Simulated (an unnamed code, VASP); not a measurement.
CsI: VASP beside the unnamed code

File INCAR:

```
SYSTEM = CsI
  ALGO = Normal
  EDIFF = 1E-6
  ENCUT = 500
  GGA = PS
  GGA_COMPAT = .False.
  ISIF = 2
  ISMEAR = 0
  LASPH = .True.
  LCHARG = .False.
  LREAL = .False.
  LWAVE = .False.
  NBANDS = 15
  NELM = 120
  PREC = Accurate
  SIGMA = 0.02
```

KPOINTS

```
k-points
0
Gamma
  6 6 6
  0 0 0
```

Contents of POSCAR:

```
CsI
1.0
    4.4428967630      0.0000000000      0.0000000000
    0.0000000000      4.4428967630      0.0000000000
    0.0000000000      0.0000000000      4.4428967630
Cs I
1 1
Direct
    0.0000000000      0.0000000000      0.0000000000
    0.5000000000      0.5000000000      0.5000000000
```

Input for the unnamed code:

```yaml
crystal:
  lattice:
    - [4.442896763, 0.0, 0.0]
    - [0.0, 4.442896763, 0.0]
    - [0.0, 0.0, 4.442896763]
  atoms:
    - { symbol: Cs, position: [0.0, 0.0, 0.0] }
    - { symbol: I, position: [0.5, 0.5, 0.5] }
basis:
  ecutwfc: 420
kpoints:
  mp_grid: { grid: [6, 6, 6] }
hamiltonian:
  xc: pbesol
scf:
  occupations: { method: gaussian, width: 0.02 }
output:
  forces: true
  stress: true
  eigenvalues: true
```

Alike in both runs: task single point; functional PBEsol; k mesh 6 × 6 × 6; occupations gaussian, width 0.02 eV; no spin polarisation.

```csv
,VASP,unnamed code
version,VASP 6.6.1,unnamed code
potentials or method,"VASP PAW PBE potentials, release 64 (Cs_sv, I), cutoff 500 eV","scalar-relativistic, plane waves, PAW"
valence electrons in the cell,16,26
```

```csv
,VASP,unnamed code,unnamed code less VASP
gap on the k mesh at the Fermi level (eV),3.93,3.95,+0.024
least direct gap on the mesh (eV),4.00,4.02,+0.020
pressure (GPa),0.7,0.6,-0.07
```

VASP's potentials were made for PBE, not for PBEsol. VASP's potentials hold 16 valence electrons a cell and the unnamed code's 26, so a difference there can come from the potentials and not from the codes.

Spin-orbit coupling is off throughout.

Cost of the runs:

|  | VASP | unnamed code |
| --- | --- | --- |
| wall time | not given | 3.7 s |
| run on | 1 core | 1 thread |
| processor | Intel Xeon 8259CL | not recorded |
| launch command | `mpirun -np 1 vasp_std > vasp.out` | `dft run input.yaml --threads 1 --pin off --max-ram 1331MiB --backend cpu --events-out ev --progress --plain --runs-dir out` |

Each run was timed once on a host shared with other jobs, which can slow it. A run may also have computed things that aren't shown. The unnamed code was a development build.
